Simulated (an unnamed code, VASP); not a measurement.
## One calculation of TiO2, two programs

File INCAR:

```
SYSTEM = TiO2
PREC     = Accurate       ! precision mode
ENCUT    = 600            ! plane-wave cutoff, eV
EDIFF    = 1E-6           ! SCF threshold, eV
ISMEAR   = 0              ! smearing method
SIGMA    = 0.02           ! smearing width, eV
LREAL    = .False.        ! projectors in reciprocal space
LASPH    = .True.         ! aspherical terms in the spheres
NELM     = 150            ! most SCF steps
ALGO     = Normal         ! electronic algorithm
ISIF     = 3              ! what is computed and relaxed
LWAVE    = .False.        ! write WAVECAR
LCHARG   = .False.        ! write CHGCAR
LMAXMIX  = 4              ! l up to which the mixer works
LDAU     = .True.         ! DFT+U
LDAUTYPE = 2            
LDAUL    = 2 -1           ! shell
LDAUU    = 4 0            ! U, eV
LDAUJ    = 0 0          
LDAUPRINT= 1            
GGA      = PE             ! functional
IVDW     = 12             ! dispersion correction
IBRION   = 2              ! ionic algorithm
NSW      = 90             ! ionic steps
EDIFFG   = -0.02          ! ionic threshold
```

The input KPOINTS:

```
Automatic mesh
0
Gamma
  8 8 8
  0 0 0
```

File POSCAR:

```
TiO2
1.0
   -1.8921000000      1.8921000000      4.7573000000
    1.8921000000     -1.8921000000      4.7573000000
    1.8921000000      1.8921000000     -4.7573000000
Ti O
2 4
Direct
    0.0000000000      0.0000000000      0.0000000000
    0.7500000000      0.2500000000      0.5000000000
    0.2081000000      0.2081000000      0.0000000000
    0.9581000000      0.4581000000      0.5000000000
    0.5419000000      0.0419000000      0.5000000000
    0.7919000000      0.7919000000      0.0000000000
```

Input for the unnamed code:

```yaml
crystal:
  lattice:
    - [-1.8921, 1.8921, 4.7573]
    - [1.8921, -1.8921, 4.7573]
    - [1.8921, 1.8921, -4.7573]
  atoms:
    - { symbol: Ti, position: [0.0, 0.0, 0.0] }
    - { symbol: Ti, position: [0.75, 0.25, 0.5] }
    - { symbol: O, position: [0.2081, 0.2081, 0.0] }
    - { symbol: O, position: [0.9581, 0.4581, 0.5] }
    - { symbol: O, position: [0.5419, 0.0419, 0.5] }
    - { symbol: O, position: [0.7919, 0.7919, 0.0] }
basis:
  ecutwfc: 420
kpoints:
  mp_grid: { grid: [8, 8, 8] }
hamiltonian:
  xc: pbe
  dispersion: d3bj
  hubbard: { sites: [{ species: Ti, l: d, u_eff: 4.0 }] }
scf:
  occupations: { method: gaussian, width: 0.02 }
output:
  forces: true
  stress: true
  eigenvalues: true
  write_density: true
  write_potential: true
  elf: true
  volumetric_format: npy
relax:
  adjacent_minimum: "off"
  f_tol: 0.02
  max_steps: 70
  cell: { stress_tol: 0.1 }
```

Alike in both runs: task relaxation of cell and atoms; functional PBE; dispersion D3(BJ); k mesh 8 × 8 × 8; occupations gaussian, width 0.02 eV; no spin polarisation; Hubbard terms Ti d U = 4.0 eV.

|  | VASP | unnamed code |
| --- | --- | --- |
| version | VASP 6.6.1 | unnamed code |
| potentials or method | VASP PAW PBE potentials, release 64 (Ti_sv, O) | scalar-relativistic, plane waves, PAW |
| plane-wave cutoff (eV) | 600 | 420 |
| valence electrons in the cell | 48 | 48 |

```csv
,VASP,unnamed code,unnamed code less VASP
"gap on the k mesh at the Fermi level, each at its own relaxed structure (eV)",2.59,2.65,+0.068
relaxed volume (Å³/atom),11.83,11.66,-0.178
relaxed length of the cell vector where the two differ most in proportion (Å),5.524,5.532,+0.0077
```

The programs project onto different local orbitals, so the same U acts differently, and such runs can settle in different states.

How long it took:

|  | unnamed code | VASP |
| --- | --- | --- |
| wall time | 38 s | not given |
| run on | 2 threads | 1 core |
| processor | Arm Neoverse V1 | Intel Xeon 6975P-C (Granite Rapids) |
| launch command | `dft run input.yaml --threads 2 --pin off --max-ram 5120MiB --backend cpu --events-out ev --progress --plain --runs-dir out` | `mpirun -np 1 vasp_std > vasp.out` |

Each time is that of a single run on a host shared with other jobs, which can slow it. The unnamed code's time covers its whole relaxation, of 7 steps. The unnamed code was a development build. These times show the scale of the cost.
